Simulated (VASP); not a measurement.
# Dy2H (P-4m2) in VASP: further runs, part 2 of 2

VASP 6.6.1. The steps go on from the part before.

### 3 Single point, PBE

INCAR

```
PREC = Accurate ; ENCUT = 500
EDIFF = 1E-6 ; ISMEAR = 0
SIGMA = 0.1 ; LREAL = False
LASPH = True ; NELM = 200
ALGO = Normal ; ISIF = 2
LWAVE = False ; LCHARG = True
GGA = PE ; LELF = True
LVHAR = True ; NBANDS = 16
GGA_COMPAT = False ; LMAXMIX = 6
```

KPOINTS

```
regular mesh
0
Gamma
  10 10 8
```

POSCAR

```
Dy2H
1.0
    3.6145686507      0.0000000000      0.0000000000
    0.0000000000      3.6145686507      0.0000000000
    0.0000000000      0.0000000000      5.2201172025
Dy H
2 1
Direct
    0.0000000000      0.5000000000      0.7649529772
    0.5000000000      0.0000000000      0.2350470228
    0.0000000000      0.0000000000      0.0000000000
```

Potentials or basis: VASP PAW PBE potentials, release 64 (Dy_3, H), 4f in core.

On the command line:

```sh
> cat potpaw_PBE.64/Dy_3/POTCAR potpaw_PBE.64/H/POTCAR > POTCAR
> mpirun -np 1 vasp_std > vasp.out
```

OUTCAR:

```text
PREC = Accurate
   ENCUT = 500
   EDIFF = 1E-6
   ISMEAR = 0
   LREAL = False
   LASPH = True
   NELM = 200
   ISIF = 2
   GGA = PE

 ion  position               nearest neighbor table
   1  0.000  0.500  0.765-   3 2.18   3 2.18   2 3.54   2 3.54   2 3.54   2 3.54   2 3.77   2 3.77
                             2 3.77   2 3.77
   2  0.500  0.000  0.235-   3 2.18   3 2.18   1 3.54   1 3.54   1 3.54   1 3.54   1 3.77   1 3.77
                             1 3.77   1 3.77
   3  0.000  0.000  0.000-   1 2.18   2 2.18   1 2.18   2 2.18

  LATTYP: Found a simple tetragonal cell.
 ALAT       =     3.6145686507
 C/A-ratio  =     1.4441881472

  Lattice vectors:

 A1 = (   3.6145686507,   0.0000000000,   0.0000000000)
 A2 = (   0.0000000000,   3.6145686507,   0.0000000000)
 A3 = (   0.0000000000,   0.0000000000,   5.2201172025)

Analysis of symmetry for initial positions (statically):
=====================================================================
 Subroutine PRICEL returns:
 Original cell was already a primitive cell.

 Routine SETGRP: Setting up the symmetry group for a
 simple tetragonal supercell.

 Subroutine GETGRP returns: Found  8 space group operations
 (whereof  8 operations were pure point group operations)
 out of a pool of 16 trial point group operations.

The static configuration has the point symmetry D_2d.

Analysis of symmetry for dynamics (positions and initial velocities):
=====================================================================
 Subroutine PRICEL returns:
 Original cell was already a primitive cell.

 Routine SETGRP: Setting up the symmetry group for a
 simple tetragonal supercell.

 Subroutine GETGRP returns: Found  8 space group operations
 (whereof  8 operations were pure point group operations)
 out of a pool of 16 trial point group operations.

The dynamic configuration has the point symmetry D_2d.

 Subroutine INISYM returns: Found  8 space group operations
 (whereof  8 operations are pure point group operations),
 and found     1 'primitive' translations

----------------------------------------------------------------------------------------

                                     Primitive cell

  volume of cell :      68.2014

  direct lattice vectors                    reciprocal lattice vectors
     3.614568651  0.000000000  0.000000000     0.276658184  0.000000000  0.000000000
     0.000000000  3.614568651  0.000000000     0.000000000  0.276658184  0.000000000
     0.000000000  0.000000000  5.220117202     0.000000000  0.000000000  0.191566580

  length of vectors
     3.614568651  3.614568651  5.220117202     0.276658184  0.276658184  0.191566580

  position of ions in fractional coordinates (direct lattice)
     0.000000000  0.500000000  0.764952977
     0.500000000  0.000000000  0.235047023
     0.000000000  0.000000000  0.000000000

  ion indices of the primitive-cell ions
   primitive index   ion index
                 1           1
                 2           2
                 3           3

----------------------------------------------------------------------------------------

 KPOINTS: regular mesh

Automatic generation of k-mesh.
 Grid dimensions read from file:
 generate k-points for:   10   10    8

 Generating k-lattice:

  Cartesian coordinates                     Fractional coordinates (reciprocal lattice)
     0.027665818  0.000000000  0.000000000     0.100000000  0.000000000  0.000000000
     0.000000000  0.027665818  0.000000000     0.000000000  0.100000000  0.000000000
     0.000000000  0.000000000  0.023945823     0.000000000  0.000000000  0.125000000

  Length of vectors
     0.027665818  0.027665818  0.023945823

  Shift w.r.t. Gamma in fractional coordinates (k-lattice)
     0.000000000  0.000000000  0.000000000

 Subroutine IBZKPT returns following result:
 ===========================================

 Found    105 irreducible k-points:

 Following reciprocal coordinates:
            Coordinates               Weight
  0.000000  0.000000  0.000000      1.000000
  0.100000  0.000000  0.000000      4.000000
  0.200000  0.000000  0.000000      4.000000
  0.300000  0.000000  0.000000      4.000000
  0.400000  0.000000  0.000000      4.000000
  0.500000  0.000000  0.000000      2.000000
[... 16 lines left out ...]
  0.100000  0.000000  0.125000      8.000000
  0.200000  0.000000  0.125000      8.000000
 [... further k-points ...]
   k-points           NKPTS =    105   k-points in BZ     NKDIM =    105   number of bands    NBANDS=     16
   number of dos      NEDOS =    301   number of ions     NIONS =      3
   total plane-waves  NPLWV =  31360
   dimension x,y,z NGX =    28 NGY =   28 NGZ =   40
   dimension x,y,z NGXF=    56 NGYF=   56 NGZF=   80
   ions per type =               2   1
   NGX,Y,Z   is equivalent  to a cutoff of  12.88, 12.88, 12.74 a.u.
   NGXF,Y,Z  is equivalent  to a cutoff of  25.76, 25.76, 25.48 a.u.
 SYSTEM =  unknown system
   PREC   = accura    normal or accurate (medium, high low for compatibility)
   ISTART =      0    job   : 0-new  1-cont  2-samecut
   ICHARG =      2    charge: 1-file 2-atom 10-const
   ISPIN  =      1    spin polarized calculation?
   LNONCOLLINEAR =      F non collinear calculations
   LSORBIT =      F    spin-orbit coupling
   LASPH  =      T    aspherical Exc in radial PAW
   ENCUT  =  500.0 eV  36.75 Ry    6.06 a.u.   6.59  6.59  9.52*2*pi/ulx,y,z
   NELM   =    200;   NELMIN=  2; NELMDL= -5     # of ELM steps
   EDIFF  = 0.1E-05   stopping-criterion for ELM
   LREAL  =      F    real-space projection
   EDIFFG = 0.1E-04   stopping-criterion for IOM
   NSW    =      0    number of steps for IOM
   IBRION =     -1    ionic relax: 0-MD 1-quasi-New 2-CG
   NFREE  =      0    steps in history (QN), initial steepest desc. (CG)
   ISIF   =      2    stress and relaxation
   ISYM   =      2    0-nonsym 1-usesym 2-fastsym
   POTIM  = 0.5000    time-step for ionic-motion
   TEBEG  =    0.0;   TEEND  =   0.0 temperature during run
   PSTRESS=    0.0 pullay stress
   NELECT =      19.0000    total number of electrons
   NUPDOWN=      -1.0000    fix difference up-down
   EMIN   =  10.00;   EMAX   =-10.00  energy-range for DOS
   EFERMI =   0.00;   METHOD = LEGACY
   ISMEAR =     0;   SIGMA  =   0.10  broadening in eV -4-tet -1-fermi 0-gaus
   EFERMI_NEDOS =   21; number of points for ismear=-14 and -15
   IALGO  =     38    algorithm
   IMIX   =      4    mixing-type and parameters
     AMIX     =   0.40;   BMIX     =  1.00
     AMIX_MAG =   1.60;   BMIX_MAG =  1.00
  volume/ion in A,a.u.               =      22.73       153.42
  Fermi-wavevector in a.u.,A,eV,Ry     =   1.069207  2.020507 15.554218  1.143203
  Thomas-Fermi vector in A             =   2.204879
   LORBIT       =      0    0 simple, 1 ext, 2 COOP (PROOUT), +10 PAW based schemes
   GGA     = PE    functional components
   LHFCALC =     F    Hartree Fock is set to
   AEXX    =    0.0000 exact exchange contribution
   IVDW    =     0    specifies the selected vdW correction
   LEPSILON=     F    determine dielectric tensor
   LRPA    =     F    only Hartree local field effects (RPA)
 non-spin polarized calculation
 Gauss-broadening in eV      SIGMA  =   0.10
  energy-cutoff  :      500.00
  volume of cell :       68.20
 maximum number of plane-waves:      1760
 NGX is ok and might be reduce to    28

 number of electron      19.0000003 magnetization

 Free energy of the ion-electron system (eV)
  ---------------------------------------------------
  ext. energy  EPLUGINS =         0.00000000
  ---------------------------------------------------
  free energy    TOTEN  =       -13.26158107 eV

  energy without entropy =      -13.24973040  energy(sigma->0) =      -13.25565573

 E-fermi :   2.9890     XC(G=0):  -9.7184

 val. band max:        2.9768004511   @ k =   0.3000   0.1000   0.2500
 cond. band min:       2.9902490532   @ k =   0.5000   0.2000   0.5000
 fundamental gap:      0.0134486021
 Fermi energy:         2.9889526621

 k-point     1 :       0.0000    0.0000    0.0000
  band No.  band energies     occupation
      1     -20.7200      2.00000
      2     -20.4086      2.00000
      3     -20.4086      2.00000
      4     -20.2006      2.00000
      5     -20.2006      2.00000
      6     -20.1898      2.00000
[... 433 lines left out ...]
      3     -20.3787      2.00000
      4     -20.3415      2.00000
      5     -20.2182      2.00000
      6     -20.2128      2.00000
[... 8 lines left out ...]
     15       6.7493      0.00000
     16       6.8868      0.00000

 [... further k-points ...]

------------------------ aborting loop because EDIFF is reached ----------------------------------------

  FORCE on cell =-STRESS in cart. coord.  units (eV):
  Direction    XX          YY          ZZ          XY          YZ          ZX
  --------------------------------------------------------------------------------------
  -------------------------------------------------------------------------------------
  Total        0.1598210      0.1598210      0.1499228      0.0000000      0.0000000     -0.0000000
  in kB        3.7544928      3.7544928      3.5219645      0.0000000      0.0000000     -0.0000000
  external PRESSURE =       3.6769834 kB  Pullay stress =       0.0000000 kB

 VOLUME and BASIS-vectors are now :
 -----------------------------------------------------------------------------
  energy-cutoff  :      500.00
  volume of cell :       68.20
      direct lattice vectors                 reciprocal lattice vectors
     3.614568651  0.000000000  0.000000000     0.276658184  0.000000000  0.000000000
     0.000000000  3.614568651  0.000000000     0.000000000  0.276658184  0.000000000
     0.000000000  0.000000000  5.220117202     0.000000000  0.000000000  0.191566580

 POSITION                                       TOTAL-FORCE (eV/Angst)
 -----------------------------------------------------------------------------------
      0.00000      1.80728      3.99314        -0.000000      0.000000     -0.025384
      1.80728      0.00000      1.22697         0.000000      0.000000      0.025384
      0.00000      0.00000      0.00000        -0.000000     -0.000000      0.000000
 -----------------------------------------------------------------------------------
    total drift:                               -0.000000      0.000000      0.000000

  FREE ENERGIE OF THE ION-ELECTRON SYSTEM (eV)
  ---------------------------------------------------
  free  energy   TOTEN  =       -13.2615810659 eV

  energy  without entropy=      -13.2497303953  energy(sigma->0) =      -13.25565573
```

OSZICAR:

```text
N       E                     dE             d eps       ncg     rms          rms(c)
DAV:   1     0.487009306657E+02    0.48701E+02   -0.81372E+03  3360   0.978E+02
DAV:   2    -0.110356790676E+02   -0.59737E+02   -0.58578E+02  3408   0.284E+02
DAV:   3    -0.138372144521E+02   -0.28015E+01   -0.27107E+01  4984   0.351E+01
DAV:   4    -0.138894803245E+02   -0.52266E-01   -0.52188E-01  3800   0.592E+00
DAV:   5    -0.138910639181E+02   -0.15836E-02   -0.15829E-02  5304   0.843E-01    0.286E+01
DAV:   6    -0.133365660975E+02    0.55450E+00   -0.12008E+00  4288   0.556E+00    0.171E+01
DAV:   7    -0.132731620973E+02    0.63404E-01   -0.90240E-01  4800   0.451E+00    0.266E+00
DAV:   8    -0.132643503719E+02    0.88117E-02   -0.76516E-02  3768   0.181E+00    0.435E-01
DAV:   9    -0.132615203009E+02    0.28301E-02   -0.16813E-02  4752   0.721E-01    0.111E-01
DAV:  10    -0.132615831527E+02   -0.62852E-04   -0.86432E-04  4112   0.196E-01    0.415E-02
DAV:  11    -0.132615801686E+02    0.29841E-05   -0.25386E-05  4848   0.430E-02    0.141E-02
DAV:  12    -0.132615810659E+02   -0.89729E-06   -0.34146E-06  4040   0.133E-02
   1 F= -.13261581E+02 E0= -.13255656E+02  d E =-.118507E-01
```

stdout:

```text
POSCAR found type information on POSCAR DyH
 POSCAR found :  2 types and       3 ions
 scaLAPACK will be used
 LDA part: xc-table for (Slater+PW92), standard interpolation
 POSCAR, INCAR and KPOINTS ok, starting setup
 FFT: planning ... GRIDC
 FFT: planning ... GRID_SOFT
 FFT: planning ... GRID
 WAVECAR not read
 entering main loop
```

Wall time 56 s (1 thread of Intel Xeon 8481C, shared host); peak memory 0.25 GiB.

What came out:

| Quantity | Value |
| --- | --- |
| Free energy | -13.2616 eV |
| Pressure | 0.4 GPa |
| Largest force | 0.025 eV/Å |
| Band gap on the k mesh | zero (an odd number of electrons rules out a gap without spin polarisation) |

Forces in eV/Å, atoms in the order of the input:
```
Dy   0.000  0.000 -0.025
Dy   0.000  0.000  0.025
H    0.000  0.000  0.000
```

Levels at points of the mesh, in eV from the Fermi level:
```
           k point  band 5  band 6  band 7  band 8  band 9  band 10  band 11  band 12  band 13  band 14
(0.00, 0.00, 0.00)  -23.19  -23.18   -6.80   -2.54   -1.98     0.79     1.49     1.63     1.63     3.80
(0.50, 0.00, 0.00)  -23.31  -23.23   -5.42   -1.74   -0.71     0.15     0.49     0.71     2.29     2.54
(0.50, 0.50, 0.00)  -23.37  -23.36   -4.94   -1.92   -1.92    -0.87     0.74     2.30     5.42     5.42
(0.00, 0.00, 0.50)  -23.24  -23.24   -6.11   -3.22   -1.30     0.23     1.11     1.84     2.56     2.56
(0.50, 0.00, 0.50)  -23.25  -23.23   -5.61   -2.15   -0.27     0.67     1.30     1.40     1.49     1.67
(0.50, 0.50, 0.50)  -23.37  -23.37   -4.80   -0.91   -0.91     0.23     0.31     0.43     2.32     2.32
```

Caveat: spin-orbit coupling is left out, which moves the levels of the heavy elements; the 4f electrons are frozen in the core, so they carry no moment and show no levels.

### 4 Single point, PBE

INCAR

```
SYSTEM = Dy2H
  ALGO = Normal
  EDIFF = 1E-6
  ENCUT = 500
  GGA = PE
  GGA_COMPAT = .FALSE.
  ISIF = 2
  ISMEAR = 0
  LASPH = .TRUE.
  LCHARG = .FALSE.
  LMAXMIX = 6
  LREAL = .FALSE.
  LWAVE = .FALSE.
  NBANDS = 16
  NELM = 200
  PREC = Accurate
  SIGMA = 0.1
```

KPOINTS

```
k-points
0
G
  10 10 8
  0 0 0
```

POSCAR

```
Dy2H
1.0
    3.6159312162      0.0000000000      0.0000000000
    0.0000000000      3.6159312162      0.0000000000
    0.0000000000      0.0000000000      5.2172668020
Dy H
2 1
Direct
    0.0000000000      0.5000000000      0.7649600365
    0.5000000000      0.0000000000      0.2350399635
    0.0000000000      0.0000000000      0.0000000000
```

On the command line:

```sh
> cat potpaw_PBE.64/Dy_3/POTCAR potpaw_PBE.64/H/POTCAR > POTCAR
> mpirun -np 1 vasp_std > vasp.out
```

It took 57 s on 1 thread of Intel Xeon 8481C, shared host; peak memory 0.25 GiB.

Results (log left out):

- Free energy: -13.2616 eV
- Pressure: 0.4 GPa
- Largest force: 0.025 eV/Å
- Band gap on the k mesh: zero (an odd number of electrons rules out a gap without spin polarisation)

Forces in eV/Å, atoms in the order of the input:
```
Dy   0.000  0.000 -0.025
Dy   0.000  0.000  0.025
H    0.000  0.000  0.000
```

Levels at points of the mesh, in eV from the Fermi level:
```csv
k point,band 6,band 7,band 8,band 9,band 10,band 11,band 12,band 13
"(0.00, 0.00, 0.00)",-23.18,-6.80,-2.54,-1.98,0.80,1.50,1.62,1.62
"(0.50, 0.00, 0.00)",-23.23,-5.42,-1.75,-0.71,0.16,0.49,0.72,2.28
"(0.50, 0.50, 0.00)",-23.36,-4.94,-1.92,-1.92,-0.87,0.73,2.29,5.42
"(0.00, 0.00, 0.50)",-23.24,-6.11,-3.22,-1.30,0.23,1.12,1.85,2.55
"(0.50, 0.00, 0.50)",-23.23,-5.61,-2.15,-0.27,0.66,1.31,1.40,1.50
"(0.50, 0.50, 0.50)",-23.38,-4.80,-0.91,-0.91,0.23,0.31,0.43,2.33
```

Caveat: spin-orbit coupling is left out, which moves the levels of the heavy elements; the 4f electrons are frozen in the core, so they carry no moment and show no levels. Spin polarisation is off, so any magnetic state and its effect on volume and gap are missing.

### 5 Overview

| potentials or basis | cell | cutoff (eV) | second try | gap on the mesh (eV) | pressure (GPa) | largest force (eV/Å) |
| --- | --- | --- | --- | --- | --- | --- |
| VASP PAW PBE potentials, release 64 (Dy, H) | a = 3.615, b = 3.615, c = 5.220 Å, 3 atoms | 690 | not_converged | none | 0.3 | 0.12 |
| VASP PAW PBE potentials, release 64 (Dy_3, H), 4f in core | a = 3.615, b = 3.615, c = 5.220 Å, 3 atoms | 500 | - | none | 0.4 | 0.03 |
| VASP PAW PBE potentials, release 64 (Dy_3, H), 4f in core | a = 3.616, b = 3.616, c = 5.217 Å, 3 atoms | 500 | - | none | 0.4 | 0.03 |

Alike in all rows: task single point; level PBE; no spin polarisation; k mesh 10 × 10 × 8; smearing gaussian 0.1 eV.

Caveats: spin-orbit coupling is left out, which moves the levels of the heavy elements; the 4f electrons are frozen in the core, so they carry no moment and show no levels (at least some runs); semilocal functionals describe open f shells poorly, which spoils levels, moments and volumes (at least some runs).

Absolute energies hang on the potentials; compare differences alone.
